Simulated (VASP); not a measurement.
Input of a VASP 6.6.1 run:

Contents of INCAR:

```
SYSTEM = CdI2
PREC = Accurate
ENCUT = 500
EDIFF = 1E-6
ISMEAR = -1
SIGMA = 0.05
LREAL = .FALSE.
LASPH = .TRUE.
NELM = 120
ALGO = Normal
ISIF = 2
LWAVE = .FALSE.
LCHARG = .FALSE.
GGA = PE
NBANDS = 20
GGA_COMPAT = .FALSE.
```

Contents of KPOINTS:

```
regular mesh
0
G
  7 7 4
  0 0 0
```

The input POSCAR:

```
CdI2
1.0
    4.3272368184      0.0000000000      0.0000000000
   -2.1636184092      3.7474970129      0.0000000000
    0.0000000000      0.0000000000      6.9935243490
I Cd
2 1
Direct
    0.6666666667      0.3333333333      0.7508000000
    0.3333333333      0.6666666667      0.2492000000
    0.0000000000      0.0000000000      0.0000000000
```

Potentials or basis: VASP PAW PBE potentials, release 64 (I, Cd).

The run is started by

```console
$ cat potpaw_PBE.64/I/POTCAR potpaw_PBE.64/Cd/POTCAR > POTCAR
$ mpirun -np 1 vasp_std > vasp.out
```

Question: Predict the pressure.

Answer: 0.0 GPa.

Question: Predict the largest force.

Answer: 0.158 eV/Å.

Forces on the atoms (eV/Å):
```
I    0.000  0.000  0.158
I    0.000  0.000 -0.158
Cd   0.000  0.000  0.000
```

Caveat: this functional lacks dispersion, which binds the layers, so the pressure and a relaxed spacing across them are unreliable.

Timing: the PBE single point behind this (3 atoms in its input) took 18 s of wall time on one MPI rank of Intel Xeon 6975P-C (Granite Rapids). The host was shared, so the time is rough.
